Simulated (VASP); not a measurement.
# PbS (Fm-3m) in VASP: further runs, part 2 of 2

VASP 6.6.1.

## Step 4: Single point, LDA

INCAR

```
  ALGO = Normal
  EDIFF = 1E-6
  ENCUT = 500
  GGA_COMPAT = False
  ISIF = 2
  ISMEAR = 0
  LASPH = True
  LCHARG = False
  LREAL = False
  LWAVE = False
  NBANDS = 17
  NELM = 120
  PREC = Accurate
  SIGMA = 0.01
```

KPOINTS

```
k-points
0
Gamma
  10 10 10
```

POSCAR

```
PbS
1.0
    0.0000000000      2.8939215861      2.8939215861
    2.8939215861      0.0000000000      2.8939215861
    2.8939215861      2.8939215861      0.0000000000
Pb S
1 1
Direct
    0.0000000000      0.0000000000      0.0000000000
    0.5000000000      0.5000000000      0.5000000000
```

Potentials or basis: VASP PAW LDA potentials, release 64 (Pb_d, S).

Command:

```sh
$ cat potpaw_LDA.64/Pb_d/POTCAR potpaw_LDA.64/S/POTCAR > POTCAR
$ mpirun -np 1 vasp_std > vasp.out
```

OUTCAR:

```text
EDIFF = 1E-6
   ENCUT = 500
   ISIF = 2
   ISMEAR = 0
   LASPH = True
   LREAL = False
   NELM = 120
   PREC = Accurate

 ion  position               nearest neighbor table
   1  0.000  0.000  0.000-   2 2.89   2 2.89   2 2.89   2 2.89   2 2.89   2 2.89
   2  0.500  0.500  0.500-   1 2.89   1 2.89   1 2.89   1 2.89   1 2.89   1 2.89

  LATTYP: Found a face centered cubic cell.
 ALAT       =     5.7878431722

  Lattice vectors:

 A1 = (   0.0000000000,   2.8939215861,   2.8939215861)
 A2 = (   2.8939215861,   0.0000000000,   2.8939215861)
 A3 = (   2.8939215861,   2.8939215861,   0.0000000000)

Analysis of symmetry for initial positions (statically):
=====================================================================
 Subroutine PRICEL returns:
 Original cell was already a primitive cell.

 Routine SETGRP: Setting up the symmetry group for a
 face centered cubic supercell.

 Subroutine GETGRP returns: Found 48 space group operations
 (whereof 48 operations were pure point group operations)
 out of a pool of 48 trial point group operations.

The static configuration has the point symmetry O_h .

Analysis of symmetry for dynamics (positions and initial velocities):
=====================================================================
 Subroutine PRICEL returns:
 Original cell was already a primitive cell.

 Routine SETGRP: Setting up the symmetry group for a
 face centered cubic supercell.

 Subroutine GETGRP returns: Found 48 space group operations
 (whereof 48 operations were pure point group operations)
 out of a pool of 48 trial point group operations.

The dynamic configuration has the point symmetry O_h .

 Subroutine INISYM returns: Found 48 space group operations
 (whereof 48 operations are pure point group operations),
 and found     1 'primitive' translations

----------------------------------------------------------------------------------------

                                     Primitive cell

  volume of cell :      48.4719

  direct lattice vectors                    reciprocal lattice vectors
     0.000000000  2.893921586  2.893921586    -0.172775932  0.172775932  0.172775932
     2.893921586  0.000000000  2.893921586     0.172775932 -0.172775932  0.172775932
     2.893921586  2.893921586  0.000000000     0.172775932  0.172775932 -0.172775932

  length of vectors
     4.092623156  4.092623156  4.092623156     0.299256693  0.299256693  0.299256693

  position of ions in fractional coordinates (direct lattice)
     0.000000000  0.000000000  0.000000000
     0.500000000  0.500000000  0.500000000

  ion indices of the primitive-cell ions
   primitive index   ion index
                 1           1
                 2           2

----------------------------------------------------------------------------------------

 KPOINTS: k-points

Automatic generation of k-mesh.
 Grid dimensions read from file:
 generate k-points for:   10   10   10

 Generating k-lattice:

  Cartesian coordinates                     Fractional coordinates (reciprocal lattice)
    -0.017277593  0.017277593  0.017277593     0.100000000  0.000000000  0.000000000
     0.017277593 -0.017277593  0.017277593     0.000000000  0.100000000  0.000000000
     0.017277593  0.017277593 -0.017277593     0.000000000  0.000000000  0.100000000

  Length of vectors
     0.029925669  0.029925669  0.029925669

  Shift w.r.t. Gamma in fractional coordinates (k-lattice)
     0.000000000  0.000000000  0.000000000

 Subroutine IBZKPT returns following result:
 ===========================================

 Found     47 irreducible k-points:

 Following reciprocal coordinates:
            Coordinates               Weight
  0.000000  0.000000  0.000000      1.000000
  0.100000  0.000000  0.000000      8.000000
  0.200000  0.000000  0.000000      8.000000
  0.300000  0.000000  0.000000      8.000000
  0.400000  0.000000  0.000000      8.000000
  0.500000  0.000000  0.000000      4.000000
[... 16 lines left out ...]
  0.300000  0.300000  0.000000      6.000000
  0.400000  0.300000  0.000000     24.000000
 [... further k-points ...]
   k-points           NKPTS =     47   k-points in BZ     NKDIM =     47   number of bands    NBANDS=     17
   number of dos      NEDOS =    301   number of ions     NIONS =      2
   total plane-waves  NPLWV =  27000
   dimension x,y,z NGX =    30 NGY =   30 NGZ =   30
   dimension x,y,z NGXF=    60 NGYF=   60 NGZF=   60
   ions per type =               1   1
   NGX,Y,Z   is equivalent  to a cutoff of  12.19, 12.19, 12.19 a.u.
   NGXF,Y,Z  is equivalent  to a cutoff of  24.37, 24.37, 24.37 a.u.
 SYSTEM =  unknown system
   PREC   = accura    normal or accurate (medium, high low for compatibility)
   ISTART =      0    job   : 0-new  1-cont  2-samecut
   ICHARG =      2    charge: 1-file 2-atom 10-const
   ISPIN  =      1    spin polarized calculation?
   LNONCOLLINEAR =      F non collinear calculations
   LSORBIT =      F    spin-orbit coupling
   LASPH  =      T    aspherical Exc in radial PAW
   ENCUT  =  500.0 eV  36.75 Ry    6.06 a.u.   7.46  7.46  7.46*2*pi/ulx,y,z
   NELM   =    120;   NELMIN=  2; NELMDL= -5     # of ELM steps
   EDIFF  = 0.1E-05   stopping-criterion for ELM
   LREAL  =      F    real-space projection
   EDIFFG = 0.1E-04   stopping-criterion for IOM
   NSW    =      0    number of steps for IOM
   IBRION =     -1    ionic relax: 0-MD 1-quasi-New 2-CG
   NFREE  =      0    steps in history (QN), initial steepest desc. (CG)
   ISIF   =      2    stress and relaxation
   ISYM   =      2    0-nonsym 1-usesym 2-fastsym
   POTIM  = 0.5000    time-step for ionic-motion
   TEBEG  =    0.0;   TEEND  =   0.0 temperature during run
   PSTRESS=    0.0 pullay stress
   NELECT =      20.0000    total number of electrons
   NUPDOWN=      -1.0000    fix difference up-down
   EMIN   =  10.00;   EMAX   =-10.00  energy-range for DOS
   EFERMI =   0.00;   METHOD = LEGACY
   ISMEAR =     0;   SIGMA  =   0.01  broadening in eV -4-tet -1-fermi 0-gaus
   EFERMI_NEDOS =   21; number of points for ismear=-14 and -15
   IALGO  =     38    algorithm
   IMIX   =      4    mixing-type and parameters
     AMIX     =   0.40;   BMIX     =  1.00
     AMIX_MAG =   1.60;   BMIX_MAG =  1.00
  volume/ion in A,a.u.               =      24.24       163.55
  Fermi-wavevector in a.u.,A,eV,Ry     =   1.218769  2.303139 20.210066  1.485398
  Thomas-Fermi vector in A             =   2.354044
   LORBIT       =      0    0 simple, 1 ext, 2 COOP (PROOUT), +10 PAW based schemes
   GGA     = CA    functional components
   LHFCALC =     F    Hartree Fock is set to
   AEXX    =    0.0000 exact exchange contribution
   IVDW    =     0    specifies the selected vdW correction
   LEPSILON=     F    determine dielectric tensor
   LRPA    =     F    only Hartree local field effects (RPA)
 non-spin polarized calculation
 Gauss-broadening in eV      SIGMA  =   0.01
  energy-cutoff  :      500.00
  volume of cell :       48.47
 maximum number of plane-waves:      1249
 NGX is ok and might be reduce to    30

 number of electron      19.9999993 magnetization

 Free energy of the ion-electron system (eV)
  ---------------------------------------------------
  ext. energy  EPLUGINS =         0.00000000
  ---------------------------------------------------
  free energy    TOTEN  =        -9.98817555 eV

  energy without entropy =       -9.98817555  energy(sigma->0) =       -9.98817555

 E-fermi :   6.6676     XC(G=0): -10.3698

 val. band max:        6.6218831666   @ k =   0.5000   0.0000   0.0000
 cond. band min:       6.7081931762   @ k =   0.5000   0.0000   0.0000
 fundamental gap:      0.0863100096
 Fermi energy:         6.6675977943

 k-point     1 :       0.0000    0.0000    0.0000
  band No.  band energies     occupation
      1     -10.3157      2.00000
      2     -10.3157      2.00000
      3     -10.3157      2.00000
      4     -10.3095      2.00000
      5     -10.3095      2.00000
      6      -7.6624      2.00000
[... 9 lines left out ...]
     16      13.0642      0.00000
     17      14.8154      0.00000

 k-point     2 :       0.1000    0.0000    0.0000
  band No.  band energies     occupation
      1     -10.3156      2.00000
      2     -10.3156      2.00000
      3     -10.3153      2.00000
      4     -10.3079      2.00000
      5     -10.3079      2.00000
      6      -7.5644      2.00000
[... 9 lines left out ...]
     16      13.3477      0.00000
     17      15.7756      0.00000
[... 421 lines left out ...]
 k-point    24 :       0.4000    0.3000    0.0000
  band No.  band energies     occupation
      1     -10.4661      2.00000
      2     -10.3398      2.00000
      3     -10.2890      2.00000
      4     -10.2537      2.00000
      5     -10.2485      2.00000
      6      -6.1529      2.00000
[... 9 lines left out ...]
     16      17.7300      0.00000
     17      18.2664      0.00000

 [... further k-points ...]
[... 5 lines left out ...]
  --------------------------------------------------------------------------------------
  -------------------------------------------------------------------------------------
  Total        0.6177757      0.6177757      0.6177757      0.0000000      0.0000000      0.0000000
  in kB       20.4197848     20.4197848     20.4197848      0.0000000      0.0000000      0.0000000
  external PRESSURE =      20.4197848 kB  Pullay stress =       0.0000000 kB

 VOLUME and BASIS-vectors are now :
 -----------------------------------------------------------------------------
  energy-cutoff  :      500.00
  volume of cell :       48.47
      direct lattice vectors                 reciprocal lattice vectors
     0.000000000  2.893921586  2.893921586    -0.172775932  0.172775932  0.172775932
     2.893921586  0.000000000  2.893921586     0.172775932 -0.172775932  0.172775932
     2.893921586  2.893921586  0.000000000     0.172775932  0.172775932 -0.172775932

 POSITION                                       TOTAL-FORCE (eV/Angst)
 -----------------------------------------------------------------------------------
      0.00000      0.00000      0.00000         0.000000     -0.000000     -0.000000
      2.89392      2.89392      2.89392         0.000000      0.000000      0.000000
 -----------------------------------------------------------------------------------
    total drift:                               -0.000000      0.000000      0.000000

  FREE ENERGIE OF THE ION-ELECTRON SYSTEM (eV)
  ---------------------------------------------------
  free  energy   TOTEN  =        -9.9881755483 eV

  energy  without entropy=       -9.9881755483  energy(sigma->0) =       -9.98817555
```

stdout:

```text
POSCAR found type information on POSCAR PbS
 POSCAR found :  2 types and       2 ions
 scaLAPACK will be used
 LDA part: xc-table for (Slater(with rela. corr.)+CA(PZ))
 , standard interpolation
 POSCAR, INCAR and KPOINTS ok, starting setup
 FFT: planning ... GRIDC
 FFT: planning ... GRID_SOFT
 FFT: planning ... GRID
 WAVECAR not read
 entering main loop
```

It took 40 s on 1 thread of Intel Xeon 8481C, shared host; peak memory 0.17 GiB.

What came out:

```
Free energy            : -9.9882 eV
Pressure               : 2.0 GPa
Band gap on the k mesh : 0.09 eV
```

Caveat: spin-orbit coupling is left out, which moves the levels of the heavy elements. A k mesh can miss the band edges.

## Step 5: Relaxation of the atoms, LDA (strained cell)

INCAR

```
PREC = Accurate
ENCUT = 450
EDIFF = 1E-7
ISMEAR = 0
SIGMA = 0.01
LREAL = F
LASPH = T
NELM = 120
ALGO = Normal
ISIF = 2
LWAVE = F
LCHARG = F
IBRION = 2
NSW = 60
EDIFFG = -0.002
GGA_COMPAT = F
NELMIN = 4
```

KPOINTS

```
regular mesh
0
Gamma
  10 10 10
```

POSCAR is that of step 4.

Command:

```sh
$ cat potpaw_LDA.64/Pb_d/POTCAR potpaw_LDA.64/S/POTCAR > POTCAR
$ mpirun -np 1 vasp_std > vasp.out
```

Run time: 21 s. Hardware: 1 thread of Intel Xeon 8481C, shared host; peak memory 0.16 GiB.

The run converged. Its results:

| Property | Result |
| --- | --- |
| Free energy | -9.9884 eV |
| Pressure after relaxing | 2.1 GPa |
| Band gap on the k mesh | 0.09 eV |

Final structure:
```
Pb S
1.0
     0.00000    2.89392    2.89392
     2.89392    0.00000    2.89392
     2.89392    2.89392    0.00000
Pb S
1 1
Direct
  0.00000 0.00000 0.00000
  0.50000 0.50000 0.50000
```

Levels at points of the mesh, in eV from the valence-band top:
```csv
k point,band 8,band 9,band 10,band 11,band 12,band 13
"(0.00, 0.00, 0.00)",-2.55,-2.55,-2.55,5.28,5.28,5.28
"(0.50, 0.00, 0.00)",-2.08,-2.08,0.00,0.09,1.65,1.65
"(0.50, 0.50, 0.00)",-5.93,-3.98,-3.98,3.39,5.70,5.83
```

Caveat: the cell differs from its parent crystal (strained cell); the relaxation stopped at its first step, so nothing moved; spin-orbit coupling is left out, which moves the levels of the heavy elements. A k mesh can miss the band edges.
